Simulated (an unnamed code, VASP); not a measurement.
One calculation of Zr3NbTe2, two programs

File INCAR:

```
ALGO = Normal ; EDIFF = 1E-7
ENCUT = 520 ; GGA = PE
ISIF = 2 ; ISMEAR = 0
LASPH = True ; LCHARG = True
LELF = True ; LREAL = False
LVHAR = True ; LWAVE = False
NBANDS = 40 ; NELM = 100
PREC = Accurate ; SIGMA = 0.1
```

Contents of KPOINTS:

```
k-points
0
Gamma
  4 4 4
```

POSCAR

```
Zr3NbTe2
1.0
    4.3443359000      0.0000000000      0.0000000000
    0.0000000000      4.3443359000      0.0000000000
    0.0000000000      0.0000000000      7.0344506200
Zr Nb Te
3 1 2
Direct
    0.0000000000      0.0000000000      0.6912370800
    0.0000000000      0.0000000000      0.3087629200
    0.5000000000      0.5000000000      0.5000000000
    0.0000000000      0.0000000000      0.0000000000
    0.0000000000      0.5000000000      0.0000000000
    0.5000000000      0.0000000000      0.0000000000
```

Input for the unnamed code:

```yaml
crystal:
  lattice:
    - [4.3443359, 0.0, 0.0]
    - [0.0, 4.3443359, 0.0]
    - [0.0, 0.0, 7.03445062]
  atoms:
    - { symbol: Zr, position: [0.0, 0.0, 0.69123708] }
    - { symbol: Zr, position: [0.0, 0.0, 0.30876292] }
    - { symbol: Zr, position: [0.5, 0.5, 0.5] }
    - { symbol: Nb, position: [0.0, 0.0, 0.0] }
    - { symbol: Te, position: [0.0, 0.5, 0.0] }
    - { symbol: Te, position: [0.5, 0.0, 0.0] }
basis:
  ecutwfc: 420
kpoints:
  mp_grid: { grid: [4, 4, 4] }
hamiltonian:
  xc: pbe
scf:
  occupations: { method: gaussian, width: 0.1 }
  lower_state_search: "off"
output:
  forces: true
  stress: true
  eigenvalues: true
```

Alike in both runs: task single point; functional PBE; k mesh 4 × 4 × 4; occupations gaussian, width 0.1 eV; no spin polarisation.

|  | VASP | unnamed code |
| --- | --- | --- |
| version | VASP 6.6.1 | unnamed code |
| potentials or method | VASP PAW PBE potentials, release 64 (Zr_sv, Nb_sv, Te) | scalar-relativistic, plane waves, PAW |
| plane-wave cutoff (eV) | 520 | 420 |
| valence electrons in the cell | 61 | 81 |

```tsv
	VASP	unnamed code	unnamed code less VASP
gap on the k mesh at the Fermi level (eV)	none	none	-
rms of the force components (eV/Å)	2.265	2.209	-0.0562
```

Atom by atom the forces differ by 0.056 eV/Å (rms over components). A gap of «none» marks a metal or a gap that the smearing closes. With one functional, cell and mesh, what is left measures potentials, basis and numerics. VASP's potentials hold 61 valence electrons a cell and the unnamed code's 81, so a difference there can come from the potentials and not from the codes.

The k mesh is coarse, so the values compare programs but aren't converged. Spin-orbit coupling is off throughout.

Time and hardware:

- unnamed code: 4 s of wall time on 1 thread of an Intel Xeon 6975P-C (Granite Rapids), started by `dft run input.yaml --threads 1 --pin off --max-ram 2560MiB --backend cpu --events-out ev --progress --plain --runs-dir out`.

Each time is that of a single run on a shared host, so it is rough. A time includes anything else that the run computed. The unnamed code was a development build. These times show the scale of the cost.
